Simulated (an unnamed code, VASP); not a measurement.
**C in VASP and in the unnamed code**

Contents of POSCAR:

```
C
1.0
    2.1130425595     -1.2200386853      0.0000000000
    2.1130425595      1.2200386853      0.0000000000
   -1.3698138511      0.0000000000      3.4793204435
C
2
Direct
    0.1666444700      0.1666444700      0.9999069600
    0.8333555300      0.8333555300      0.0000930400
```

File INCAR.step1:

```
SYSTEM = C
ALGO     = Normal         ! electronic algorithm
EDIFF    = 1E-5           ! SCF threshold, eV
ENCUT    = 520            ! plane-wave cutoff, eV
GGA      = PE             ! functional
ISIF     = 2              ! what is computed and relaxed
ISMEAR   = -1             ! smearing method
LASPH    = .True.         ! aspherical terms in the spheres
LCHARG   = .False.        ! write CHGCAR
LREAL    = .False.        ! projectors in reciprocal space
LWAVE    = .True.         ! write WAVECAR
NBANDS   = 11             ! bands
NELM     = 100            ! most SCF steps
PREC     = Accurate       ! precision mode
SIGMA    = 0.05           ! smearing width, eV
```

Contents of INCAR.step2:

```
SYSTEM = C
ALGO     = Normal         ! electronic algorithm
EDIFF    = 1E-7           ! SCF threshold, eV
ENCUT    = 520            ! plane-wave cutoff, eV
GGA      = PE             ! functional
HFSCREEN = 0.2079         ! screening, 1/A
ISIF     = 2              ! what is computed and relaxed
ISMEAR   = -1             ! smearing method
ISTART   = 1            
LASPH    = .True.         ! aspherical terms in the spheres
LCHARG   = .False.        ! write CHGCAR
LHFCALC  = .True.         ! exact exchange
LREAL    = .False.        ! projectors in reciprocal space
LWAVE    = .False.        ! write WAVECAR
NBANDS   = 11             ! bands
NELM     = 100            ! most SCF steps
PREC     = Accurate       ! precision mode
PRECFOCK = Normal       
SIGMA    = 0.05           ! smearing width, eV
```

File KPOINTS:

```
k-points
0
Gamma
  8 8 4
  0 0 0
```

Contents of input:

```
crystal:
  lattice:
    - [2.1130425595, -1.2200386853, 0.0]
    - [2.1130425595, 1.2200386853, 0.0]
    - [-1.3698138511, 0.0, 3.4793204435]
  atoms:
    - { symbol: C, position: [0.16664447, 0.16664447, 0.99990696] }
    - { symbol: C, position: [0.83335553, 0.83335553, 9.304e-05] }
hamiltonian:
  xc: hse06
  pseudopotentials: { kind: paw }
kpoints:
  mp_grid: { grid: [8, 8, 4] }
scf:
  occupations: { method: fermi_dirac, width: 0.05 }
output:
  forces: true
  stress: true
  eigenvalues: true
```

Alike in both runs: task single point; functional HSE06; k mesh 8 × 8 × 4; occupations fermi-dirac, width 0.05 eV; no spin polarisation.

```csv
,VASP,unnamed code
version,VASP 6.6.1,unnamed code
potentials or method,"VASP PAW PBE potentials, release 64 (C)",unnamed-code PAW
plane-wave cutoff (eV),520,420
valence electrons in the cell,8,8
```

```csv
,VASP,unnamed code,unnamed code less VASP
gap on the k mesh at the Fermi level (eV),2.09,2.09,0.000
least direct gap on the mesh (eV),2.09,2.09,0.000
pressure (GPa),4.5,3.9,-0.62
"traceless stress, the component that is largest in VASP (GPa)",-2.80,-2.09,+0.710
rms of the force components (eV/Å),0.004,0.004,+0.0001
```

Atom by atom the forces differ by 0.000 eV/Å (rms over components). With one functional, cell and mesh, what is left measures potentials, basis and numerics.

The k mesh is coarse, so the values compare programs but aren't converged.

Time and hardware:

|  | VASP | unnamed code |
| --- | --- | --- |
| wall time | not given | 9.3 s |
| run on | 1 core | 2 threads |
| processor | virtual AMD Turin | AMD EPYC 7R13 (Zen 3) |
| GPUs | none | 1 NVIDIA H100 GPU |
| launch command | `mpirun -np 1 vasp_std > vasp.out` | not recorded |

Each time is that of a single run on a host shared with other jobs, which can slow it. A run may also have computed things that aren't shown. The unnamed code was a development build. These times show the scale of the cost.
